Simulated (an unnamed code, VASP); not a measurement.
# Cu in VASP and in the unnamed code

INCAR

```
SYSTEM = Cu
ALGO     = Fast           ! electronic algorithm
EDIFF    = 1E-6           ! SCF threshold, eV
ENCUT    = 520            ! plane-wave cutoff, eV
GGA      = PS             ! functional
ISIF     = 2              ! what is computed and relaxed
ISMEAR   = 0              ! smearing method
LASPH    = .True.         ! aspherical terms in the spheres
LCHARG   = .False.        ! write CHGCAR
LREAL    = .False.        ! projectors in reciprocal space
LWAVE    = .False.        ! write WAVECAR
NBANDS   = 42             ! bands
NELM     = 60             ! most SCF steps
PREC     = Accurate       ! precision mode
SIGMA    = 0.15           ! smearing width, eV
```

The input KPOINTS:

```
k-points
0
Gamma
  24 24 2
  0 0 0
```

File POSCAR:

```
Cu
1.0
    2.6942773525      0.0000000000      0.0000000000
   -1.3471386762      2.3333126321      0.0000000000
    0.0000000000      0.0000000000     24.5694588675
Cu
6
Direct
    0.0000000000      0.0000000000      0.3738265934
    0.6666666667      0.3333333333      0.2899969346
    0.3333333333      0.6666666667      0.4579262698
    0.0000000000      0.0000000000      0.6261734066
    0.6666666667      0.3333333333      0.5420737302
    0.3333333333      0.6666666667      0.7100030654
```

Input for the unnamed code:

```yaml
crystal:
  lattice:
    - [2.6942773525, 0.0, 0.0]
    - [-1.3471386762, 2.3333126321, 0.0]
    - [0.0, 0.0, 24.5694588675]
  atoms:
    - { symbol: Cu, position: [0.0, 0.0, 0.3738265934] }
    - { symbol: Cu, position: [0.6666666667, 0.3333333333, 0.2899969346] }
    - { symbol: Cu, position: [0.3333333333, 0.6666666667, 0.4579262698] }
    - { symbol: Cu, position: [0.0, 0.0, 0.6261734066] }
    - { symbol: Cu, position: [0.6666666667, 0.3333333333, 0.5420737302] }
    - { symbol: Cu, position: [0.3333333333, 0.6666666667, 0.7100030654] }
basis:
  ecutwfc: 420
kpoints:
  mp_grid: { grid: [24, 24, 2] }
hamiltonian:
  xc: pbesol
scf:
  occupations: { method: gaussian, width: 0.15 }
output:
  forces: true
  stress: true
  eigenvalues: true
```

Change from the starting cell: strain +0.080 along x and y, +0.000 along z, atoms carried along.

Alike in both runs: task single point; functional PBEsol; k mesh 24 × 24 × 2; occupations gaussian, width 0.15 eV; no spin polarisation.

|  | VASP | unnamed code |
| --- | --- | --- |
| version | VASP 6.6.1 | unnamed code |
| potentials or method | VASP PAW PBE potentials, release 64 (Cu) | scalar-relativistic, plane waves, PAW |
| plane-wave cutoff (eV) | 520 | 420 |
| valence electrons in the cell | 66 | 114 |

|  | VASP | unnamed code | unnamed code less VASP |
| --- | --- | --- | --- |
| gap on the k mesh at the Fermi level (eV) | none | none | - |
| rms of the force components (eV/Å) | 0.182 | 0.190 | +0.0077 |

VASP's potentials were made for PBE, not for PBEsol. Atom by atom the forces differ by 0.008 eV/Å (rms over components). A gap of «none» marks a metal or a gap that the smearing closes. VASP's potentials hold 66 valence electrons a cell and the unnamed code's 114, so a difference there can come from the potentials and not from the codes.

Cost of the runs:

|  | VASP | unnamed code |
| --- | --- | --- |
| wall time | not given | 34 s |
| run on | 1 core | 2 threads |
| processor | Intel Xeon Platinum 8559C (Emerald Rapids) | Intel Xeon at 2.7 GHz |
| launch command | `mpirun -np 1 vasp_std > vasp.out` | `dft run input.yaml --threads 2 --pin off --max-ram 5120MiB --backend cpu --events-out ev --progress --plain --runs-dir out` |

Each run was timed once on a host shared with other jobs, which can slow it. A run may also have computed things that aren't shown. The unnamed code was a development build. These times show the scale of the cost.
